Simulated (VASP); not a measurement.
## Hf: electric field gradients with PBE

The system is Hf.

```
CELL_PARAMETERS angstrom
0.00000 2.24921 2.24921
2.24921 0.00000 2.24921
2.24921 2.24921 0.00000
ATOMIC_POSITIONS crystal
Hf 0.00000 0.00000 0.00000
```

This isn't the form of Hf at room conditions, which is hcp.

- Program: VASP 6.6.1
- Task: electric field gradients
- Functional: PBE
- Potentials or basis: VASP PAW PBE potentials, release 64 (Hf_pv)
- Cutoff: 400 eV
- k mesh: 13 × 13 × 13
- Occupations: fermi-dirac, width 0.03 eV
- Spin: no spin polarisation
- Dipole correction: no
- Further INCAR settings: ALGO = Normal; EDIFF = 1e-08; NBANDS = 11

The pressure is -1.5 GPa. The band gap on the k mesh is zero (bands 5 and 6 overlap by 1.93 eV) and the largest electric field gradient by atom is under 0.05 V/Å² on every atom.

Levels at points of the mesh, in eV from the Fermi level:
| k point | band 3 | band 4 | band 5 | band 6 | band 7 | band 8 |
| --- | --- | --- | --- | --- | --- | --- |
| (0.00, 0.00, 0.00) | -30.06 | -7.13 | 1.42 | 1.42 | 1.42 | 4.14 |

Wall time 16 s on 1 thread of Intel Xeon 8259CL, with other jobs on the host, peak memory 0.14 GiB.

Caveat: spin-orbit coupling is left out, which moves the levels of the heavy elements.
